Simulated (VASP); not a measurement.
A run of VASP 6.6.1:

INCAR

```
  PREC = Accurate
  ENCUT = 500
  EDIFF = 1E-6
  ISMEAR = 0
  SIGMA = 0.02
  LREAL = False
  LASPH = True
  NELM = 120
  ALGO = Normal
  ISIF = 2
  LWAVE = False
  LCHARG = False
  NBANDS = 16
  GGA_COMPAT = False
```

Contents of KPOINTS:

```
regular mesh
0
Gamma
  8 8 8
```

File POSCAR:

```
ZnSe
1.0
    0.0000000000      2.7835739637      2.7835739637
    2.7835739637      0.0000000000      2.7835739637
    2.7835739637      2.7835739637      0.0000000000
Zn Se
1 1
Direct
    0.0000000000      0.0000000000      0.0000000000
    0.2500000000      0.2500000000      0.2500000000
```

Potentials or basis: VASP PAW LDA potentials, release 64 (Zn, Se).

Command:

```bash
$ cat potpaw_LDA.64/Zn/POTCAR potpaw_LDA.64/Se/POTCAR > POTCAR
$ mpirun -np 1 vasp_std > vasp.out
```

Hardware: 1 thread of Intel Xeon 8481C, with other jobs on the host.

Question: Estimate the wall time of this run.

Answer: Run time: 18 s on 1 thread of Intel Xeon 8481C, with other jobs on the host, peak memory 0.16 GiB. Counts: scf iterations 12, k points 29.
